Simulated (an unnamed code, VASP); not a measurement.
# ZrO2: VASP beside the unnamed code

Contents of POSCAR:

```
ZrO2
1.0
    0.0000000000      2.6210595283      2.5447179886
    2.6210595283      0.0000000000      2.5447179886
    2.6210595283      2.6210595283      0.0000000000
Zr O
1 2
Direct
    0.0000000000      0.0000000000      0.0000000000
    0.2500000000      0.2500000000      0.2500000000
    0.7500000000      0.7500000000      0.7500000000
```

The input INCAR.step1:

```
SYSTEM = ZrO2
PREC = Accurate
ENCUT = 660
ISMEAR = 0
SIGMA = 0.05
LREAL = .FALSE.
LASPH = .TRUE.
NELM = 120
NBANDS = 19
GGA = PE
ALGO = Normal
EDIFF = 1E-5
LWAVE = .TRUE.
LCHARG = .FALSE.
GGA_COMPAT = .FALSE.
```

The input INCAR.step2:

```
SYSTEM = ZrO2
PREC = Accurate
ENCUT = 660
EDIFF = 1E-6
ISMEAR = 0
SIGMA = 0.05
LREAL = .FALSE.
LASPH = .TRUE.
NELM = 120
ALGO = Normal
ISIF = 2
LWAVE = .FALSE.
LCHARG = .FALSE.
METAGGA = R2SCAN
LMIXTAU = .TRUE.
NBANDS = 19
ISTART = 1
GGA_COMPAT = .FALSE.
```

KPOINTS

```
regular mesh
0
G
  8 8 8
  0 0 0
```

Input for the unnamed code:

```yaml
crystal:
  lattice:
    - [0.0, 2.6210595283, 2.5447179886]
    - [2.6210595283, 0.0, 2.5447179886]
    - [2.6210595283, 2.6210595283, 0.0]
  atoms:
    - { symbol: Zr, position: [0.0, 0.0, 0.0] }
    - { symbol: O, position: [0.25, 0.25, 0.25] }
    - { symbol: O, position: [0.75, 0.75, 0.75] }
basis:
  ecutwfc: 500
kpoints:
  mp_grid: { grid: [8, 8, 8] }
hamiltonian:
  xc: r2scan
scf:
  occupations: { method: gaussian, width: 0.05 }
output:
  forces: true
  stress: true
  eigenvalues: true
```

Change from the starting cell: strain +0.030 along x and y, +0.000 along z, atoms carried along.

Alike in both runs: task single point; functional r2SCAN; k mesh 8 × 8 × 8; occupations gaussian, width 0.05 eV; no spin polarisation.

|  | VASP | unnamed code |
| --- | --- | --- |
| version | VASP 6.6.1 | unnamed code |
| potentials or method | VASP PAW PBE potentials, release 64 (Zr_sv, O), cutoff 660 eV | scalar-relativistic, plane waves, PAW |
| valence electrons in the cell | 24 | 24 |

VASP gave:

* gap on the k mesh at the Fermi level (eV): 3.35
* least direct gap on the mesh (eV): 3.84
* pressure (GPa): -13.4
* traceless stress, the component that is largest in VASP (GPa): 8.37

Estimate the unnamed code's values.

gap on the k mesh at the Fermi level (eV): 3.36; least direct gap on the mesh (eV): 3.85; pressure (GPa): -13.4; traceless stress, the component that is largest in VASP (GPa): 8.37.

VASP's potentials were made for PBE, not for r2SCAN. With one functional, cell and mesh, what is left measures potentials, basis and numerics.

Run times:

|  | VASP | unnamed code |
| --- | --- | --- |
| wall time | not given | 5.6 s |
| run on | 1 core | 2 threads |
| processor | AMD EPYC 7R13 (Zen 3) | Intel Xeon at 2.5 GHz (Skylake/Cascade Lake) |
| launch command | `mpirun -np 1 vasp_std > vasp.out` | `dft run input.yaml --threads 2 --pin off --max-ram 5120MiB --backend cpu --events-out ev --progress --plain --runs-dir out` |

Each time is that of a single run on a host shared with other jobs, which can slow it. A time includes anything else that the run computed. The unnamed code was a development build.
